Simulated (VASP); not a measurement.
# MoSe2: single point with PBE+D3(BJ)

The system is MoSe2, a slab with vacuum.

```
Mo Se
1.0
     3.18000    0.00000    0.00000
    -1.59000    2.75396    0.00000
     0.00000    0.00000   32.00000
Mo Se
1 2
Direct
  0.00000 0.00000 0.50000
  0.33333 0.66667 0.55308
  0.66667 0.33333 0.44692
```

```yaml
Program: VASP 6.6.1
Task: single point
Functional: PBE
Dispersion: D3(BJ)
Potentials_or_basis: VASP PAW PBE potentials, release 64 (Mo_sv, Se)
Cutoff: 400 eV
k_mesh: 15 × 15 × 1
Occupations: gaussian, width 0.1 eV
Spin: no spin polarisation
Dipole_correction: yes
Further_INCAR_settings: ALGO = Normal; EDIFF = 1e-06; NBANDS = 20; NELMDL = -8
```

- Largest force: 1.015 eV/Å
- Band gap on the k mesh: zero (bands 13 and 14 overlap by 0.30 eV)
- Dispersion energy per atom: -0.369 eV

Forces on the atoms (eV/Å):
```
Mo   0.000  0.000  0.000
Se   0.000  0.000  1.015
Se   0.000  0.000 -1.015
```

Levels at points of the mesh, in eV from the Fermi level:
```
           k point  band 10  band 11  band 12  band 13  band 14  band 15  band 16  band 17
(0.00, 0.00, 0.00)    -3.20    -1.50    -0.79    -0.79     0.81     0.81     3.67     3.67
```

It took 2.2 min on 1 thread of Intel Xeon 8481C, with other jobs on the host, peak memory 0.37 GiB.
